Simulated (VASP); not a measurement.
CsI: single point with PBEsol

Crystal: CsI.

```
Cs I
1.0
     4.45993    0.00000    0.00000
     0.00000    4.45993    0.00000
     0.00000    0.00000    4.45993
Cs I
1 1
Direct
  0.00000 0.00000 0.00000
  0.50000 0.50000 0.50000
```

This cell differs from its parent crystal: strained.

```json
{
  "Program": "VASP 6.6.1",
  "Task": "single point",
  "Functional": "PBEsol",
  "Potentials or basis": "VASP PAW PBE potentials, release 64 (Cs_sv, I)",
  "Cutoff": "500 eV",
  "k mesh": "6 × 6 × 6",
  "Occupations": "gaussian, width 0.02 eV",
  "Spin": "no spin polarisation",
  "Dipole correction": "no",
  "Further INCAR settings": "ALGO = Normal; EDIFF = 1e-06; NBANDS = 15"
}
```

The pressure is 0.5 GPa. The band gap on the k mesh is 3.94 eV (least direct gap 4.02 eV).

Levels at points of the mesh, in eV from the valence-band top:
```
           k point  band 6  band 7  band 8  band 9  band 10  band 11
(0.00, 0.00, 0.00)   -0.08   -0.08   -0.08    3.94     3.95     3.95
(0.50, 0.00, 0.00)   -1.78   -0.29   -0.29    5.07     6.65     6.65
(0.50, 0.50, 0.00)   -0.92   -0.92    0.00    4.10     4.84     6.04
(0.50, 0.50, 0.50)   -1.53   -1.53   -1.53    7.29     7.29     7.29
```

Run time: 37 s on 1 thread of Intel Xeon 8259CL (shared host), peak memory 0.21 GiB.

Caveat: the cell differs from its parent crystal (strained); the PAW data sets were made with another functional, which shifts forces and pressure a little; spin-orbit coupling is left out, which moves the levels of the heavy elements. A k mesh can miss the band edges.
